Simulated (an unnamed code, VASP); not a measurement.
# Two plane-wave programs on TiTe

INCAR

```
SYSTEM = TiTe
PREC = Accurate
ENCUT = 520
EDIFF = 1E-7
ISMEAR = 0
SIGMA = 0.05
LREAL = .FALSE.
LASPH = .TRUE.
NELM = 150
ALGO = Normal
ISIF = 2
LWAVE = .FALSE.
LCHARG = .FALSE.
ISPIN = 2
MAGMOM = 2 -2 0 0
LORBIT = 11
LMAXMIX = 4
LDAU = .TRUE.
LDAUTYPE = 1
LDAUL = 2 -1
LDAUU = 4 0
LDAUJ = 0.5 0
LDAUPRINT = 1
GGA = PE
NBANDS = 30
```

KPOINTS

```
Automatic mesh
0
G
  5 5 5
  0 0 0
```

Contents of POSCAR:

```
TiTe
1.0
    0.0000000000      3.3105989600      3.3105989600
    3.3105989600      0.0000000000      3.3105989600
    6.6211979200      6.6211979200      0.0000000000
Ti Te
2 2
Direct
    0.0000000000      0.0000000000      0.0000000000
    0.0000000000      0.0000000000      0.5000000000
    0.2500000000      0.2500000000      0.1250000000
    0.2500000000      0.2500000000      0.6250000000
```

Input for the unnamed code:

```yaml
crystal:
  lattice:
    - [0.0, 3.31059896, 3.31059896]
    - [3.31059896, 0.0, 3.31059896]
    - [6.62119792, 6.62119792, 0.0]
  atoms:
    - { symbol: Ti, position: [0.0, 0.0, 0.0], spin: 2.0 }
    - { symbol: Te, position: [0.25, 0.25, 0.125] }
    - { symbol: Ti, position: [0.0, 0.0, 0.5], spin: -2.0 }
    - { symbol: Te, position: [0.25, 0.25, 0.625] }
basis:
  ecutwfc: 420
  ecutrho_ratio: 4
kpoints:
  mp_grid: { grid: [5, 5, 5] }
hamiltonian:
  xc: pbe
  hubbard:
    sites:
      - { site: 0, l: d, u: 4.0, j: 0.5 }
      - { site: 2, l: d, u: 4.0, j: 0.5 }
scf:
  occupations: { method: gaussian, width: 0.05 }
  lower_state_search: "off"
  max_iter: 150
output:
  forces: true
  stress: true
  eigenvalues: true
  populations: true
  hubbard: { sites: [{ site: 0, l: d }, { site: 2, l: d }] }
magnetization:
  spin_polarized: true
```

Alike in both runs: task single point; functional PBE; k mesh 5 × 5 × 5; occupations gaussian, width 0.05 eV; collinear spin; Hubbard terms Ti d U = 4.0 eV, J = 0.5 eV.

|  | VASP | unnamed code |
| --- | --- | --- |
| version | VASP 6.6.1 | unnamed code |
| potentials or method | VASP PAW PBE potentials, release 64 (Ti_sv, Te), cutoff 520 eV | scalar-relativistic, plane waves, PAW |
| valence electrons in the cell | 36 | 56 |

|  | VASP | unnamed code | unnamed code less VASP |
| --- | --- | --- | --- |
| gap on the k mesh at the Fermi level (eV) | 1.60 | 2.48 | +0.886 |
| least direct gap on the mesh (eV) | 1.73 | 2.63 | +0.893 |
| pressure (GPa) | 1.1 | 1.5 | +0.43 |
| net moment per atom (μB) | 0.00 | 0.00 | 0.000 |
| size of the moment on the site where the two differ most (μB) | 1.67 | 1.66 | -0.003 |

Site moments also hang on the region over which each program counts them. The programs project onto different local orbitals, so the same U acts differently, and such runs can settle in different states. VASP's potentials hold 36 valence electrons a cell and the unnamed code's 56, so a difference there can come from the potentials and not from the codes.

Neither program's run includes spin-orbit coupling.

How long it took:

|  | unnamed code | VASP |
| --- | --- | --- |
| wall time | 23 s | not given |
| run on | 2 threads | 1 core |
| processor | Arm Neoverse N1 | AMD EPYC 7R13 |
| launch command | `dft run input.yaml --threads 2 --pin off --max-ram 3072MiB --backend cpu --events-out ev --progress --plain --runs-dir out` | `mpirun -np 1 vasp_std > vasp.out` |

Each run was timed once on a host shared with other jobs, which can slow it. A time includes anything else that the run computed. The unnamed code was a development build. These times show the scale of the cost.
